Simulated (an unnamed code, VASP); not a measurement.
# P: VASP beside the unnamed code

```xyz
4
Lattice="4.7432 0.0000 0.0000 0.0000 3.3742 0.0000 0.0000 0.0000 27.8196" Properties=species:S:1:pos:R:3 pbc="T T T"
P     0.4549    0.0000   10.5299
P     1.9167    1.6871   10.5299
P     2.8265    1.6871    8.4701
P     4.2883    0.0000    8.4701
```

Change from the starting cell: hydrostatic strain +2.5%.

Alike in both runs: task single point; functional r2SCAN; k mesh 6 × 8 × 1; no spin polarisation.

|  | VASP | unnamed code |
| --- | --- | --- |
| version | VASP 6.6.1 | unnamed code |
| potentials or method | VASP PAW PBE potentials, release 64 (P) | plane waves, PAW |
| plane-wave cutoff (eV) | 520 | 500 |
| occupations | gaussian, width 0.01 eV | fixed |
| valence electrons in the cell | 20 | 20 |

The unnamed code gave:

- gap on the k mesh at the Fermi level (eV): 1.34
- rms of the force components (eV/Å): 0.001

Which values does VASP return?

gap on the k mesh at the Fermi level (eV): 1.36; rms of the force components (eV/Å): 0.049.

VASP's potentials were made for PBE, not for r2SCAN. Atom by atom the forces differ by 0.050 eV/Å (rms over components).

Time and hardware:

- unnamed code: 10 s of wall time on 4 threads of an Arm Neoverse V1, started by `dft run input.yaml --threads 4 --pin off --max-ram 5529MiB --backend cpu --events-out ev --progress --plain --runs-dir out`.

Each time is that of a single run on a host shared with other jobs, which can slow it. A run may also have computed things that aren't shown. The unnamed code was a development build. These times show the scale of the cost.
